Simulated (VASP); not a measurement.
# TlCu3I4 (P-43m) in VASP: relaxation of cell and atoms with PBEsol

Aim: the relaxation of cell and atoms of TlCu3I4 with PBEsol.

Program: VASP 6.6.1. These are calculated values, not measurements. Logs are shortened: lines on timing, memory, paths and dates and some standing lists are left out, and cuts for length are marked.

### Step 1. The cell of the first run

It takes space group P-43m (No. 215, cubic). Conventional cell: a = 6.767 Å, b = 6.767 Å, c = 6.767 Å, α = 90.00°, β = 90.00°, γ = 90.00°. Within 3.7 Å of Tl (site symmetry -43m) lie 4 I at 2.78 Å and 6 Cu at 3.38 Å. Within 3.8 Å of Cu (site symmetry -42m) lie 4 I at 2.88 Å and 2 Tl at 3.38 Å. I (site symmetry 3m) has 1 Tl at 2.78 Å and 3 Cu at 2.88 Å within 3.7 Å.

### Step 2. Relaxation of cell and atoms, PBEsol

INCAR

```
SYSTEM = TlCu3I4
PREC = Accurate
ENCUT = 600
EDIFF = 1E-6
ISMEAR = -1
SIGMA = 0.03
LREAL = .FALSE.
LASPH = .TRUE.
NELM = 60
ALGO = Normal
ISIF = 3
LWAVE = .FALSE.
LCHARG = .FALSE.
GGA = PS
IBRION = 2
NSW = 100
EDIFFG = -0.01
```

KPOINTS

```
Automatic mesh
0
G
  4 4 4
  0 0 0
```

POSCAR

```
TlCu3I4
1.0
    6.7673546200      0.0000000000      0.0000000000
    0.0000000000      6.7673546200      0.0000000000
    0.0000000000      0.0000000000      6.7673546200
Tl Cu I
1 3 4
Direct
    0.0000000000      0.0000000000      0.0000000000
    0.0000000000      0.5000000000      0.0000000000
    0.0000000000      0.0000000000      0.5000000000
    0.5000000000      0.0000000000      0.0000000000
    0.7629189000      0.2370811000      0.7629189000
    0.2370811000      0.7629189000      0.7629189000
    0.7629189000      0.7629189000      0.2370811000
    0.2370811000      0.2370811000      0.2370811000
```

Potentials or basis: VASP PAW PBE potentials, release 64 (Tl_d, Cu, I).

On the command line:

```sh
$ cat potpaw_PBE.64/Tl_d/POTCAR potpaw_PBE.64/Cu/POTCAR potpaw_PBE.64/I/POTCAR > POTCAR
$ mpirun -np 1 vasp_std > vasp.out
```

OUTCAR:

```text
SYSTEM = TlCu3I4
   PREC = Accurate
   ENCUT = 600
   EDIFF = 1E-6
   ISMEAR = -1
   LREAL = .FALSE.
   LASPH = .TRUE.
   NELM = 60
   ISIF = 3
   GGA = PS
   IBRION = 2
   NSW = 100
   EDIFFG = -0.01

 ion  position               nearest neighbor table
   1  0.000  0.000  0.000-   5 2.78   6 2.78   7 2.78   8 2.78   3 3.38   4 3.38   2 3.38   3 3.38
                             2 3.38   4 3.38
   2  0.000  0.500  0.000-   5 2.88   6 2.88   7 2.88   8 2.88   1 3.38   1 3.38
   3  0.000  0.000  0.500-   5 2.88   6 2.88   7 2.88   8 2.88   1 3.38   1 3.38
   4  0.500  0.000  0.000-   5 2.88   6 2.88   7 2.88   8 2.88   1 3.38   1 3.38
   5  0.763  0.237  0.763-   1 2.78   2 2.88   3 2.88   4 2.88
   6  0.237  0.763  0.763-   1 2.78   2 2.88   3 2.88   4 2.88
   7  0.763  0.763  0.237-   1 2.78   2 2.88   3 2.88   4 2.88
   8  0.237  0.237  0.237-   1 2.78   2 2.88   3 2.88   4 2.88

  LATTYP: Found a simple cubic cell.
 ALAT       =     6.7673546200

  Lattice vectors:

 A1 = (   6.7673546200,   0.0000000000,   0.0000000000)
 A2 = (   0.0000000000,   6.7673546200,   0.0000000000)
 A3 = (   0.0000000000,   0.0000000000,   6.7673546200)

Analysis of symmetry for initial positions (statically):
=====================================================================
 Subroutine PRICEL returns:
 Original cell was already a primitive cell.

 Routine SETGRP: Setting up the symmetry group for a
 simple cubic supercell.

 Subroutine GETGRP returns: Found 24 space group operations
 (whereof 24 operations were pure point group operations)
 out of a pool of 48 trial point group operations.

The static configuration has the point symmetry T_d .

Analysis of symmetry for dynamics (positions and initial velocities):
=====================================================================
 Subroutine PRICEL returns:
 Original cell was already a primitive cell.

 Routine SETGRP: Setting up the symmetry group for a
 simple cubic supercell.

 Subroutine GETGRP returns: Found 24 space group operations
 (whereof 24 operations were pure point group operations)
 out of a pool of 48 trial point group operations.

The dynamic configuration has the point symmetry T_d .

 Subroutine INISYM returns: Found 24 space group operations
 (whereof 24 operations are pure point group operations),
 and found     1 'primitive' translations

----------------------------------------------------------------------------------------

                                     Primitive cell

  volume of cell :     309.9251

  direct lattice vectors                    reciprocal lattice vectors
     6.767354620  0.000000000  0.000000000     0.147768228  0.000000000  0.000000000
     0.000000000  6.767354620  0.000000000     0.000000000  0.147768228  0.000000000
     0.000000000  0.000000000  6.767354620     0.000000000  0.000000000  0.147768228

  length of vectors
     6.767354620  6.767354620  6.767354620     0.147768228  0.147768228  0.147768228

  position of ions in fractional coordinates (direct lattice)
     0.000000000  0.000000000  0.000000000
     0.000000000  0.500000000  0.000000000
     0.000000000  0.000000000  0.500000000
     0.500000000  0.000000000  0.000000000
     0.762918900  0.237081100  0.762918900
     0.237081100  0.762918900  0.762918900
     0.762918900  0.762918900  0.237081100
     0.237081100  0.237081100  0.237081100

  ion indices of the primitive-cell ions
   primitive index   ion index
                 1           1
                 2           2
                 3           3
                 4           4
                 5           5
                 6           6
                 7           7
                 8           8

----------------------------------------------------------------------------------------

 KPOINTS: Automatic mesh

Automatic generation of k-mesh.
 Grid dimensions read from file:
 generate k-points for:    4    4    4

 Generating k-lattice:

  Cartesian coordinates                     Fractional coordinates (reciprocal lattice)
     0.036942057  0.000000000  0.000000000     0.250000000  0.000000000  0.000000000
     0.000000000  0.036942057  0.000000000     0.000000000  0.250000000  0.000000000
     0.000000000  0.000000000  0.036942057     0.000000000  0.000000000  0.250000000

  Length of vectors
     0.036942057  0.036942057  0.036942057

  Shift w.r.t. Gamma in fractional coordinates (k-lattice)
     0.000000000  0.000000000  0.000000000

 Subroutine IBZKPT returns following result:
 ===========================================

 Found     10 irreducible k-points:

 Following reciprocal coordinates:
            Coordinates               Weight
  0.000000  0.000000  0.000000      1.000000
  0.250000  0.000000  0.000000      6.000000
  0.500000  0.000000  0.000000      3.000000
  0.250000  0.250000  0.000000     12.000000
  0.500000  0.250000  0.000000     12.000000
  0.500000  0.500000  0.000000      3.000000
  0.250000  0.250000  0.250000      8.000000
  0.500000  0.250000  0.250000     12.000000
  0.500000  0.500000  0.250000      6.000000
  0.500000  0.500000  0.500000      1.000000
   k-points           NKPTS =     10   k-points in BZ     NKDIM =     10   number of bands    NBANDS=     44
   number of dos      NEDOS =    301   number of ions     NIONS =      8
   total plane-waves  NPLWV = 157464
   dimension x,y,z NGX =    54 NGY =   54 NGZ =   54
   dimension x,y,z NGXF=   108 NGYF=  108 NGZF=  108
   ions per type =               1   3   4
   NGX,Y,Z   is equivalent  to a cutoff of  13.27, 13.27, 13.27 a.u.
   NGXF,Y,Z  is equivalent  to a cutoff of  26.53, 26.53, 26.53 a.u.
 SYSTEM =  TlCu3I4
   PREC   = accura    normal or accurate (medium, high low for compatibility)
   ISTART =      0    job   : 0-new  1-cont  2-samecut
   ICHARG =      2    charge: 1-file 2-atom 10-const
   ISPIN  =      1    spin polarized calculation?
   LNONCOLLINEAR =      F non collinear calculations
   LSORBIT =      F    spin-orbit coupling
   LASPH  =      T    aspherical Exc in radial PAW
   ENCUT  =  600.0 eV  44.10 Ry    6.64 a.u.  13.52 13.52 13.52*2*pi/ulx,y,z
   NELM   =     60;   NELMIN=  2; NELMDL= -5     # of ELM steps
   EDIFF  = 0.1E-05   stopping-criterion for ELM
   LREAL  =      F    real-space projection
   EDIFFG = -.1E-01   stopping-criterion for IOM
   NSW    =    100    number of steps for IOM
   IBRION =      2    ionic relax: 0-MD 1-quasi-New 2-CG
   NFREE  =      1    steps in history (QN), initial steepest desc. (CG)
   ISIF   =      3    stress and relaxation
   ISYM   =      2    0-nonsym 1-usesym 2-fastsym
   POTIM  = 0.5000    time-step for ionic-motion
   TEBEG  =    0.0;   TEEND  =   0.0 temperature during run
   PSTRESS=    0.0 pullay stress
   NELECT =      74.0000    total number of electrons
   NUPDOWN=      -1.0000    fix difference up-down
   EMIN   =  10.00;   EMAX   =-10.00  energy-range for DOS
   EFERMI =   0.00;   METHOD = LEGACY
   ISMEAR =    -1;   SIGMA  =   0.03  broadening in eV -4-tet -1-fermi 0-gaus
   EFERMI_NEDOS =   21; number of points for ismear=-14 and -15
   IALGO  =     38    algorithm
   IMIX   =      4    mixing-type and parameters
     AMIX     =   0.40;   BMIX     =  1.00
     AMIX_MAG =   1.60;   BMIX_MAG =  1.00
  volume/ion in A,a.u.               =      38.74       261.43
  Fermi-wavevector in a.u.,A,eV,Ry     =   1.015624  1.919252 14.034314  1.031493
  Thomas-Fermi vector in A             =   2.148921
   LORBIT       =      0    0 simple, 1 ext, 2 COOP (PROOUT), +10 PAW based schemes
   GGA     = PS    functional components
   LHFCALC =     F    Hartree Fock is set to
   AEXX    =    0.0000 exact exchange contribution
   IVDW    =     0    specifies the selected vdW correction
   LEPSILON=     F    determine dielectric tensor
   LRPA    =     F    only Hartree local field effects (RPA)
 conjugate gradient relaxation of ions
 non-spin polarized calculation
  energy-cutoff  :      600.00
  volume of cell :      309.93
 maximum number of plane-waves:     10395
   NGX = 27   NGY = 27   NGZ = 27

--------------------------------------- Ionic step        1  -------------------------------------------

 number of electron      74.0000046 magnetization

 Free energy of the ion-electron system (eV)
  ---------------------------------------------------
  ext. energy  EPLUGINS =         0.00000000
  ---------------------------------------------------
  free energy    TOTEN  =       -19.75899496 eV

  energy without entropy =      -19.75574363  energy(sigma->0) =      -19.75736930

------------------------ aborting loop because EDIFF is reached ----------------------------------------

  FORCE on cell =-STRESS in cart. coord.  units (eV):
  Direction    XX          YY          ZZ          XY          YZ          ZX
  --------------------------------------------------------------------------------------
  -------------------------------------------------------------------------------------
  Total        1.0251258      1.0251258      1.0251258     -0.0000000      0.0000000     -0.0000000
  in kB        5.2994515      5.2994515      5.2994515     -0.0000000      0.0000000     -0.0000000
  external PRESSURE =       5.2994515 kB  Pullay stress =       0.0000000 kB
[... 107 lines left out ...]
  FREE ENERGIE OF THE ION-ELECTRON SYSTEM (eV)
  ---------------------------------------------------
  free  energy   TOTEN  =       -20.6444054353 eV

  energy  without entropy=      -20.6444006325  energy(sigma->0) =      -20.64440303

[... ionic steps 4 to 7 ...]

--------------------------------------- Ionic step        8  -------------------------------------------

 number of electron      73.9999952 magnetization

------------------------ aborting loop because EDIFF is reached ----------------------------------------

  FORCE on cell =-STRESS in cart. coord.  units (eV):
  Direction    XX          YY          ZZ          XY          YZ          ZX
  --------------------------------------------------------------------------------------
  -------------------------------------------------------------------------------------
  Total        0.0270252      0.0270252      0.0270252      0.0000000     -0.0000000      0.0000000
  in kB        0.1942228      0.1942228      0.1942228      0.0000000     -0.0000000      0.0000000
  external PRESSURE =       0.1942228 kB  Pullay stress =       0.0000000 kB
[... 27 lines left out ...]
  energy  without entropy=      -22.3710892770  energy(sigma->0) =      -22.37108928

--------------------------------------- Ionic step        9  -------------------------------------------

 number of electron      73.9999951 magnetization

 E-fermi :   5.7229     XC(G=0):  -9.4847

 val. band max:        5.1017862544   @ k =   0.5000   0.5000   0.0000
 cond. band min:       6.3219615173   @ k =   0.0000   0.0000   0.0000
 fundamental gap:      1.2201752629
 Fermi energy:         5.7229185382

 k-point     1 :       0.0000    0.0000    0.0000
  band No.  band energies     occupation
      1      -8.9645      2.00000
      2      -8.0688      2.00000
      3      -8.0688      2.00000
      4      -8.0688      2.00000
      5      -5.9578      2.00000
      6      -5.9578      2.00000
[... 498 lines left out ...]
  energy  without entropy=      -22.3785078802  energy(sigma->0) =      -22.37850788

--------------------------------------- Ionic step       10  -------------------------------------------

 number of electron      73.9999953 magnetization

 Free energy of the ion-electron system (eV)
  ---------------------------------------------------
  ext. energy  EPLUGINS =         0.00000000
  ---------------------------------------------------
  free energy    TOTEN  =       -22.38065869 eV

  energy without entropy =      -22.38065869  energy(sigma->0) =      -22.38065869

 E-fermi :   5.5921     XC(G=0):  -9.4285

 val. band max:        4.9604950146   @ k =   0.5000   0.5000   0.0000
 cond. band min:       6.1707363647   @ k =   0.0000   0.0000   0.0000
 fundamental gap:      1.2102413501
 Fermi energy:         5.5921271196

 k-point     1 :       0.0000    0.0000    0.0000
  band No.  band energies     occupation
      1      -9.0306      2.00000
      2      -8.1680      2.00000
      3      -8.1680      2.00000
      4      -8.1680      2.00000
      5      -6.0615      2.00000
      6      -6.0615      2.00000
[... 494 lines left out ...]
  FREE ENERGIE OF THE ION-ELECTRON SYSTEM (eV)
  ---------------------------------------------------
  free  energy   TOTEN  =       -22.3806586859 eV

  energy  without entropy=      -22.3806586856  energy(sigma->0) =      -22.38065869

 reached required accuracy - stopping structural energy minimisation
```

It took 45 min on 1 thread of Oxide Virtual Turin-like, shared host; peak memory 0.51 GiB.

Results:

```
Free energy                           : -22.3807 eV
Relaxed volume                        : 28.19 Å³/atom
Relaxed cell                          : a = 6.087 Å, b = 6.087 Å, c = 6.087 Å, α = 90.00°, β = 90.00°, γ = 90.00°
Space group after relaxing (to 0.1 Å) : P-43m (No. 215)
Energy gained by relaxing             : 327.7 meV/atom
Ionic steps                           : 10
Pressure after relaxing               : 0.0 GPa
Band gap on the k mesh                : 1.21 eV (least direct gap 1.84 eV)
```

The path:
```csv
step,energy change (eV),largest force (eV/Å),pressure (GPa),volume (Å³)
1,0.0000,2.0892,0.53,309.93
2,-0.6411,1.1822,-1.34,315.71
3,-0.8854,0.3468,-2.97,322.10
4,-1.4756,0.3592,-2.91,295.89
5,-2.5974,0.3354,0.53,225.88
6,-2.5949,0.2851,1.16,220.28
7,-2.5995,0.3106,0.86,222.91
8,-2.6121,0.1886,0.02,222.94
9,-2.6195,0.0003,0.34,222.93
10,-2.6217,0.0001,-0.03,225.49
```

Final structure:
```
CELL_PARAMETERS angstrom
6.08662 0.00000 0.00000
0.00000 6.08662 0.00000
0.00000 0.00000 6.08662
ATOMIC_POSITIONS crystal
Tl 0.00000 0.00000 0.00000
Cu 0.00000 0.50000 0.00000
Cu 0.00000 0.00000 0.50000
Cu 0.50000 0.00000 0.00000
I 0.71359 0.28641 0.71359
I 0.28641 0.71359 0.71359
I 0.71359 0.71359 0.28641
I 0.28641 0.28641 0.28641
```

Caveat: the volume moved by over 15 % at a fixed basis, so the end points are rough; the PAW data sets were made with another functional, which shifts forces and pressure a little; spin-orbit coupling is left out, which moves the levels of the heavy elements. A k mesh can miss the band edges.
